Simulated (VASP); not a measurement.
Here is a VASP 6.6.1 calculation.

The input INCAR:

```
SYSTEM = AlIn2As2P
PREC = Accurate ; ENCUT = 600
EDIFF = 1E-6 ; ISMEAR = 0
SIGMA = 0.1 ; LREAL = .False.
LASPH = .True. ; NELM = 100
ALGO = Normal ; ISIF = 3
LWAVE = .False. ; LCHARG = .False.
GGA = PE ; IBRION = 2
NSW = 90 ; EDIFFG = -0.04
```

Contents of KPOINTS:

```
Automatic mesh
0
Gamma
  4 4 4
  0 0 0
```

File POSCAR:

```
AlIn2As2P
1.0
   -3.3277703300      3.3277703300      5.5394375300
    3.3277703300     -3.3277703300      5.5394375300
    3.3277703300      3.3277703300     -5.5394375300
Al In P As
1 2 1 2
Direct
    0.0000000000      0.0000000000      0.0000000000
    0.5000000000      0.0000000000      0.5000000000
    0.0000000000      0.5000000000      0.5000000000
    0.5000000000      0.5000000000      0.0000000000
    0.7500000000      0.2500000000      0.5000000000
    0.2500000000      0.7500000000      0.5000000000
```

Potentials or basis: VASP PAW PBE potentials, release 64 (Al, In_d, P, As).

Run with:

```console
$ cat potpaw_PBE.64/Al/POTCAR potpaw_PBE.64/In_d/POTCAR potpaw_PBE.64/P/POTCAR potpaw_PBE.64/As/POTCAR > POTCAR
$ mpirun -np 1 vasp_std > vasp.out
```

Predict the band gap on the k mesh.

zero (bands 22 and 23 overlap by 1.15 eV).

Predict the relaxed cell.

a = 6.639 Å, b = 6.639 Å, c = 6.639 Å, α = 131.54°, β = 131.54°, γ = 70.96°.

Stress tensor (GPa, compression positive):
```
-0.08  0.00  0.00
 0.00 -0.08  0.00
 0.00  0.00  0.01
```

Caveat: spin-orbit coupling is left out, which moves the levels of the heavy elements.

The PBE cell relaxation behind this (6 atoms in its input) needed 14 min of wall time on one MPI rank of Intel Xeon Platinum 8259CL (Skylake/Cascade Lake). The host was shared with other jobs.
